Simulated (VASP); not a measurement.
# Sr2C in VASP: further runs

Runs on Sr2C. Level: HSE06. Tasks: single point.

Everything below comes from runs of VASP 6.6.1. Logs are shortened: lines on timing, memory, paths and dates and some standing lists are left out, and cuts for length are marked.

## Step 1: The cell of the first run

The structure is trigonal, space group R-3m (No. 166). Conventional cell: a = 4.696 Å, b = 4.696 Å, c = 11.827 Å, α = 90.00°, β = 90.00°, γ = 120.00°. Within 3.8 Å of C (site symmetry -3m) lie 8 Sr at 2.89 to 2.96 Å. Within 3.8 Å of Sr (site symmetry 3m) lie 4 C at 2.89 to 2.96 Å and 6 Sr at 3.35 Å.

## Step 2: Single point, HSE06 (epitaxial 111 strain -1.2%)

Contents of POSCAR:

```
Sr2C
1.0
    0.0622284543      3.3830572450      3.3830572450
    3.3830572450      0.0622284543      3.3830572450
    3.3830572450      3.3830572450      0.0622284543
C Sr
1 2
Direct
    0.0000000000      0.0000000000      0.0000000000
    0.2500000000      0.2500000000      0.2500000000
    0.7500000000      0.7500000000      0.7500000000
```

Contents of INCAR.step1:

```
SYSTEM = Sr2C
ALGO     = Normal         ! electronic algorithm
EDIFF    = 1E-5           ! SCF threshold, eV
ENCUT    = 520            ! plane-wave cutoff, eV
GGA      = PE             ! functional
ISIF     = 2              ! what is computed and relaxed
ISMEAR   = -1             ! smearing method
LASPH    = .TRUE.         ! aspherical terms in the spheres
LCHARG   = .FALSE.        ! write CHGCAR
LREAL    = .FALSE.        ! projectors in reciprocal space
LWAVE    = .TRUE.         ! write WAVECAR
NBANDS   = 19             ! bands
NELM     = 80             ! most SCF steps
PREC     = Accurate       ! precision mode
SIGMA    = 0.02           ! smearing width, eV
```

Contents of INCAR.step2:

```
SYSTEM = Sr2C
ALGO     = Normal         ! electronic algorithm
EDIFF    = 1E-6           ! SCF threshold, eV
ENCUT    = 520            ! plane-wave cutoff, eV
GGA      = PE             ! functional
HFSCREEN = 0.2079         ! screening, 1/A
ISIF     = 2              ! what is computed and relaxed
ISMEAR   = -1             ! smearing method
ISTART   = 1            
LASPH    = .TRUE.         ! aspherical terms in the spheres
LCHARG   = .FALSE.        ! write CHGCAR
LHFCALC  = .TRUE.         ! exact exchange
LREAL    = .FALSE.        ! projectors in reciprocal space
LWAVE    = .FALSE.        ! write WAVECAR
NBANDS   = 19             ! bands
NELM     = 80             ! most SCF steps
PREC     = Accurate       ! precision mode
PRECFOCK = Normal       
SIGMA    = 0.02           ! smearing width, eV
```

Contents of KPOINTS:

```
k-points
0
G
  4 4 4
  0 0 0
```

Potentials or basis: VASP PAW PBE potentials, release 64 (C, Sr_sv).

The run is started by

```
$ cat potpaw_PBE.64/C/POTCAR potpaw_PBE.64/Sr_sv/POTCAR > POTCAR
$ cp INCAR.step1 INCAR
$ mpirun -np 1 vasp_std > vasp.out
$ cp INCAR.step2 INCAR
$ mpirun -np 1 vasp_std > vasp.out
```

OUTCAR:

```text
SYSTEM = Sr2C
   EDIFF = 1E-6
   ENCUT = 520
   GGA = PE
   HFSCREEN = 0.2079
   ISIF = 2
   ISMEAR = -1
   ISTART = 1
   LASPH = .TRUE.
   LHFCALC = .TRUE.
   LREAL = .FALSE.
   NELM = 80
   PREC = Accurate
   PRECFOCK = Normal

 ion  position               nearest neighbor table
   1  0.000  0.000  0.000-   3 2.89   3 2.89   3 2.89   2 2.89   2 2.89   2 2.89   3 2.96   2 2.96

   2  0.250  0.250  0.250-   1 2.89   1 2.89   1 2.89   1 2.96   3 3.35   3 3.35   3 3.35   3 3.35
                             3 3.35   3 3.35
   3  0.750  0.750  0.750-   1 2.89   1 2.89   1 2.89   1 2.96   2 3.35   2 3.35   2 3.35   2 3.35
                             2 3.35   2 3.35

  LATTYP: Found a trigonal (rhomboedric) cell.
 ALAT       =     4.7847701122
 COS(alpha) =     0.5183064645

  Lattice vectors:

 A1 = (   0.0622284543,   3.3830572450,   3.3830572450)
 A2 = (   3.3830572450,   0.0622284543,   3.3830572450)
 A3 = (   3.3830572450,   3.3830572450,   0.0622284543)

Analysis of symmetry for initial positions (statically):
=====================================================================
 Subroutine PRICEL returns:
 Original cell was already a primitive cell.

 Routine SETGRP: Setting up the symmetry group for a
 trigonal (rhombohedral) supercell.

 Subroutine GETGRP returns: Found 12 space group operations
 (whereof 12 operations were pure point group operations)
 out of a pool of 12 trial point group operations.

The static configuration has the point symmetry D_3d.

Analysis of symmetry for dynamics (positions and initial velocities):
=====================================================================
 Subroutine PRICEL returns:
 Original cell was already a primitive cell.

 Routine SETGRP: Setting up the symmetry group for a
 trigonal (rhombohedral) supercell.

 Subroutine GETGRP returns: Found 12 space group operations
 (whereof 12 operations were pure point group operations)
 out of a pool of 12 trial point group operations.

The dynamic configuration has the point symmetry D_3d.

 Subroutine INISYM returns: Found 12 space group operations
 (whereof 12 operations are pure point group operations),
 and found     1 'primitive' translations

----------------------------------------------------------------------------------------

                                     Primitive cell

  volume of cell :      75.3023

  direct lattice vectors                    reciprocal lattice vectors
     0.062228454  3.383057245  3.383057245    -0.151936959  0.149192687  0.149192687
     3.383057245  0.062228454  3.383057245     0.149192687 -0.151936959  0.149192687
     3.383057245  3.383057245  0.062228454     0.149192687  0.149192687 -0.151936959

  length of vectors
     4.784770112  4.784770112  4.784770112     0.260003376  0.260003376  0.260003376

  position of ions in fractional coordinates (direct lattice)
     0.000000000  0.000000000  0.000000000
     0.250000000  0.250000000  0.250000000
     0.750000000  0.750000000  0.750000000

  ion indices of the primitive-cell ions
   primitive index   ion index
                 1           1
                 2           2
                 3           3

----------------------------------------------------------------------------------------

 KPOINTS: k-points

Automatic generation of k-mesh.
 Grid dimensions read from file:
 generate k-points for:    4    4    4

 Generating k-lattice:

  Cartesian coordinates                     Fractional coordinates (reciprocal lattice)
    -0.037984240  0.037298172  0.037298172     0.250000000  0.000000000  0.000000000
     0.037298172 -0.037984240  0.037298172     0.000000000  0.250000000  0.000000000
     0.037298172  0.037298172 -0.037984240     0.000000000  0.000000000  0.250000000

  Length of vectors
     0.065000844  0.065000844  0.065000844

  Shift w.r.t. Gamma in fractional coordinates (k-lattice)
     0.000000000  0.000000000  0.000000000

 Subroutine IBZKPT returns following result:
 ===========================================

 Found     13 irreducible k-points:

 Following reciprocal coordinates:
            Coordinates               Weight
  0.000000  0.000000  0.000000      1.000000
  0.250000  0.000000  0.000000      6.000000
  0.500000  0.000000  0.000000      3.000000
  0.250000  0.250000  0.000000      6.000000
  0.500000  0.250000 -0.000000     12.000000
 -0.250000  0.250000  0.000000      6.000000
  0.500000  0.500000  0.000000      3.000000
  0.250000  0.250000  0.250000      2.000000
  0.500000  0.250000  0.250000      6.000000
 -0.250000  0.250000  0.250000      6.000000
  0.500000  0.500000  0.250000      6.000000
 -0.250000  0.500000  0.250000      6.000000
  0.500000  0.500000  0.500000      1.000000
   k-points           NKPTS =     13   k-points in BZ     NKDIM =     64   number of bands    NBANDS=     19
   number of dos      NEDOS =    301   number of ions     NIONS =      3
   total plane-waves  NPLWV =  46656
   dimension x,y,z NGX =    36 NGY =   36 NGZ =   36
   dimension x,y,z NGXF=    72 NGYF=   72 NGZF=   72
   ions per type =               1   2
   NGX,Y,Z   is equivalent  to a cutoff of  12.51, 12.51, 12.51 a.u.
   NGXF,Y,Z  is equivalent  to a cutoff of  25.02, 25.02, 25.02 a.u.
 SYSTEM =  Sr2C
   PREC   = accura    normal or accurate (medium, high low for compatibility)
   ISTART =      1    job   : 0-new  1-cont  2-samecut
   ICHARG =      0    charge: 1-file 2-atom 10-const
   ISPIN  =      1    spin polarized calculation?
   LNONCOLLINEAR =      F non collinear calculations
   LSORBIT =      F    spin-orbit coupling
   LASPH  =      T    aspherical Exc in radial PAW
   ENCUT  =  520.0 eV  38.22 Ry    6.18 a.u.   8.90  8.90  8.90*2*pi/ulx,y,z
   NELM   =     80;   NELMIN=  2; NELMDL=  0     # of ELM steps
   EDIFF  = 0.1E-05   stopping-criterion for ELM
   LREAL  =      F    real-space projection
   EDIFFG = 0.1E-04   stopping-criterion for IOM
   NSW    =      0    number of steps for IOM
   IBRION =     -1    ionic relax: 0-MD 1-quasi-New 2-CG
   NFREE  =      0    steps in history (QN), initial steepest desc. (CG)
   ISIF   =      2    stress and relaxation
   ISYM   =      3    0-nonsym 1-usesym 2-fastsym
   POTIM  = 0.5000    time-step for ionic-motion
   TEBEG  =    0.0;   TEEND  =   0.0 temperature during run
   PSTRESS=    0.0 pullay stress
   NELECT =      24.0000    total number of electrons
   NUPDOWN=      -1.0000    fix difference up-down
   EMIN   =  10.00;   EMAX   =-10.00  energy-range for DOS
   EFERMI =   0.00;   METHOD = LEGACY
   ISMEAR =    -1;   SIGMA  =   0.02  broadening in eV -4-tet -1-fermi 0-gaus
   EFERMI_NEDOS =   21; number of points for ismear=-14 and -15
   IALGO  =     38    algorithm
   IMIX   =      1    mixing-type and parameters
     AMIX     =   0.40;   BMIX     =  1.00
     AMIX_MAG =   1.60;   BMIX_MAG =  1.00
  volume/ion in A,a.u.               =      25.10       169.39
  Fermi-wavevector in a.u.,A,eV,Ry     =   1.118259  2.113203 17.014135  1.250504
  Thomas-Fermi vector in A             =   2.254889
   LORBIT       =      0    0 simple, 1 ext, 2 COOP (PROOUT), +10 PAW based schemes
   GGA     = PE    functional components
   LHFCALC =     T    Hartree Fock is set to
   PRECFOCK=normal    Normal, Fast or Accurate (Low or Medium for compatibility)
   ENCUT4O =  -1.0   cutoff for four orbital integrals eV
   NKREDX  =     1    reduce k-point grid by
   NKREDY  =     1    reduce k-point grid by
   NKREDZ  =     1    reduce k-point grid by
   AEXX    =    0.2500 exact exchange contribution
   HFSCREEN=    0.2079 screening length (either q_TF or 0.3 A-1)
   HFSCREENC=   0.2079 screening length for correlation (either q_TF or 0.3 A-1)
   ENCUTFOCK=  -1.0 apply spherical cutoff to Coloumb kernel
   IVDW    =     0    specifies the selected vdW correction
   LEPSILON=     F    determine dielectric tensor
   LRPA    =     F    only Hartree local field effects (RPA)
 non-spin polarized calculation
  energy-cutoff  :      520.00
  volume of cell :       75.30
 maximum number of plane-waves:      2038
  NGX = 28; NGY = 28; NGZ = 28

 number of electron      24.0000000 magnetization

 Free energy of the ion-electron system (eV)
  ---------------------------------------------------
  ext. energy  EPLUGINS =         0.00000000
  ---------------------------------------------------
  free energy    TOTEN  =       -11.76408492 eV

  energy without entropy =      -11.76408042  energy(sigma->0) =      -11.76408267

 E-fermi :   2.9214     XC(G=0):  -7.6254

 val. band max:        2.7292482540   @ k =   0.5000   0.5000   0.0000
 cond. band min:       3.1050952299   @ k =   0.0000   0.0000   0.0000
 fundamental gap:      0.3758469759
 Fermi energy:         2.9213868280

 k-point     1 :       0.0000    0.0000    0.0000
  band No.  band energies     occupation
      1     -35.2854      2.00000
      2     -34.9908      2.00000
      3     -16.3021      2.00000
      4     -16.2498      2.00000
      5     -16.2498      2.00000
      6     -15.5802      2.00000
[... 11 lines left out ...]
     18       9.0067      0.00000
     19      11.5472      0.00000

 k-point     2 :       0.2500    0.0000    0.0000
  band No.  band energies     occupation
      1     -35.2407      2.00000
      2     -35.0324      2.00000
      3     -16.2222      2.00000
      4     -16.2002      2.00000
      5     -16.1697      2.00000
      6     -15.7615      2.00000
[... 11 lines left out ...]
     18       8.6968      0.00000
     19      10.1473      0.00000

 k-point     3 :       0.5000    0.0000    0.0000
  band No.  band energies     occupation
      1     -35.1352      2.00000
      2     -35.1348      2.00000
      3     -16.0825      2.00000
      4     -16.0277      2.00000
      5     -15.9784      2.00000
      6     -15.9612      2.00000
[... 11 lines left out ...]
     18       8.2686      0.00000
     19       8.2786      0.00000

 k-point     4 :       0.2500    0.2500    0.0000
  band No.  band energies     occupation
      1     -35.2340      2.00000
      2     -35.0376      2.00000
      3     -16.3746      2.00000
      4     -16.3392      2.00000
      5     -16.1531      2.00000
      6     -15.8420      2.00000
[... 165 lines left out ...]
     18       8.7606      0.00000
     19       9.3646      0.00000

 k-point    12 :      -0.2500    0.5000    0.2500
  band No.  band energies     occupation
      1     -35.1333      2.00000
      2     -35.1330      2.00000
      3     -16.5870      2.00000
      4     -16.5300      2.00000
      5     -15.9795      2.00000
      6     -15.9794      2.00000
[... 11 lines left out ...]
     18       7.9513      0.00000
     19      10.0311      0.00000

 k-point    13 :       0.5000    0.5000    0.5000
  band No.  band energies     occupation
      1     -35.1363      2.00000
      2     -35.1354      2.00000
      3     -16.0905      2.00000
      4     -16.0356      2.00000
      5     -15.9569      2.00000
      6     -15.9569      2.00000
[... 11 lines left out ...]
     18       8.1436      0.00000
     19       8.2567      0.00000

------------------------ aborting loop because EDIFF is reached ----------------------------------------

  FORCE on cell =-STRESS in cart. coord.  units (eV):
  Direction    XX          YY          ZZ          XY          YZ          ZX
  --------------------------------------------------------------------------------------
  -------------------------------------------------------------------------------------
  Total        0.3627026      0.3627026      0.3627026     -0.0693253     -0.0693253     -0.0693253
  in kB        7.7170799      7.7170799      7.7170799     -1.4750072     -1.4750072     -1.4750072
  external PRESSURE =       7.7170799 kB  Pullay stress =       0.0000000 kB

 VOLUME and BASIS-vectors are now :
 -----------------------------------------------------------------------------
  energy-cutoff  :      520.00
  volume of cell :       75.30
      direct lattice vectors                 reciprocal lattice vectors
     0.062228454  3.383057245  3.383057245    -0.151936959  0.149192687  0.149192687
     3.383057245  0.062228454  3.383057245     0.149192687 -0.151936959  0.149192687
     3.383057245  3.383057245  0.062228454     0.149192687  0.149192687 -0.151936959

 POSITION                                       TOTAL-FORCE (eV/Angst)
 -----------------------------------------------------------------------------------
      0.00000      0.00000      0.00000         0.000000      0.000000     -0.000000
      1.70709      1.70709      1.70709         0.000490      0.000490      0.000490
      5.12126      5.12126      5.12126        -0.000490     -0.000490     -0.000490
 -----------------------------------------------------------------------------------
    total drift:                               -0.000001      0.000000     -0.000001

  FREE ENERGIE OF THE ION-ELECTRON SYSTEM (eV)
  ---------------------------------------------------
  free  energy   TOTEN  =       -11.7640849185 eV

  energy  without entropy=      -11.7640804245  energy(sigma->0) =      -11.76408267
```

It took 41 min on 1 thread of Intel Xeon Platinum 8259CL at 2.50GHz (Skylake/Cascade Lake), shared host; peak memory 0.33 GiB.

What came out:

* Free energy: -11.7641 eV
* Pressure: 0.8 GPa
* Band gap on the k mesh: 0.38 eV (least direct gap 0.38 eV)

Levels at points of the mesh, in eV from the valence-band top:
| k point | band 8 | band 9 | band 10 | band 11 | band 12 | band 13 | band 14 | band 15 | band 16 | band 17 |
| --- | --- | --- | --- | --- | --- | --- | --- | --- | --- | --- |
| (0.00, 0.00, 0.00) | -18.30 | -9.37 | -1.59 | -1.50 | -1.50 | 0.38 | 2.10 | 2.10 | 6.13 | 6.28 |
| (0.50, 0.00, 0.00) | -18.67 | -8.76 | -1.78 | -0.67 | -0.61 | 2.67 | 3.37 | 3.55 | 4.32 | 5.45 |
| (0.50, 0.50, 0.00) | -18.11 | -8.69 | -2.19 | -0.01 | 0.00 | 0.38 | 2.87 | 3.18 | 5.57 | 5.61 |
| (0.50, 0.50, 0.50) | -18.67 | -8.79 | -1.92 | -0.65 | -0.65 | 2.86 | 3.50 | 3.50 | 4.34 | 5.41 |

Caveat: the cell differs from its parent crystal (epitaxial 111 strain -1.2%); the structure was generated, so it needn't be the stable form of Sr2C; the PAW data sets were made with another functional, which shifts forces and pressure a little. A k mesh can miss the band edges.

## Step 3: Single point, HSE06 (uniaxial z strain +3.0%)

Contents of POSCAR:

```
Sr2C
1.0
    0.0000000000      3.3601424574      3.4622907882
    3.3601424574      0.0000000000      3.4622907882
    3.3601424574      3.3601424574      0.0000000000
C Sr
1 2
Direct
    0.0000000000      0.0000000000      0.0000000000
    0.2500000000      0.2500000000      0.2500000000
    0.7500000000      0.7500000000      0.7500000000
```

Contents of INCAR.step1:

```
SYSTEM = Sr2C
  ALGO = Normal
  EDIFF = 1E-5
  ENCUT = 520
  GGA = PE
  ISIF = 2
  ISMEAR = -1
  LASPH = .TRUE.
  LCHARG = .FALSE.
  LREAL = .FALSE.
  LWAVE = .TRUE.
  NBANDS = 19
  NELM = 100
  PREC = Accurate
  SIGMA = 0.02
```

Contents of INCAR.step2:

```
SYSTEM = Sr2C
  ALGO = Normal
  EDIFF = 1E-7
  ENCUT = 520
  GGA = PE
  HFSCREEN = 0.2079
  ISIF = 2
  ISMEAR = -1
  ISTART = 1
  LASPH = .TRUE.
  LCHARG = .FALSE.
  LHFCALC = .TRUE.
  LREAL = .FALSE.
  LWAVE = .FALSE.
  NBANDS = 19
  NELM = 100
  PREC = Accurate
  PRECFOCK = Normal
  SIGMA = 0.02
```

KPOINTS is that of step 2.

Potentials or basis: VASP PAW PBE potentials, release 64 (C, Sr_sv).

The run is started by

```
$ cat potpaw_PBE.64/C/POTCAR potpaw_PBE.64/Sr_sv/POTCAR > POTCAR
$ cp INCAR.step1 INCAR
$ mpirun -np 1 vasp_std > vasp.out
$ cp INCAR.step2 INCAR
$ mpirun -np 1 vasp_std > vasp.out
```

It took 44 min on 1 thread of Intel Xeon Platinum 8259CL at 2.50GHz (Skylake/Cascade Lake), shared host; peak memory 0.33 GiB.

The run converged. Its results:

```
Free energy            : -11.7503 eV
Pressure               : -0.8 GPa
Band gap on the k mesh : 0.23 eV (least direct gap 0.27 eV)
```

Stress tensor (GPa, compression positive):
```
 0.32  0.00  0.00
 0.00  0.32  0.00
 0.00  0.00 -2.97
```

Levels at points of the mesh, in eV from the valence-band top:
```
           k point  band 10  band 11  band 12  band 13  band 14  band 15
(0.00, 0.00, 0.00)    -1.55    -1.42    -1.42     0.23     2.07     2.09
(0.50, 0.00, 0.00)    -1.87    -0.70    -0.58     2.67     3.27     3.47
(0.50, 0.50, 0.00)    -2.26     0.00     0.00     0.27     2.93     3.00
(0.50, 0.00, 0.50)    -2.15    -0.13    -0.05     0.41     2.69     3.18
```

Caveat: the cell differs from its parent crystal (uniaxial z strain +3.0%); the structure was generated, so it needn't be the stable form of Sr2C; the PAW data sets were made with another functional, which shifts forces and pressure a little.
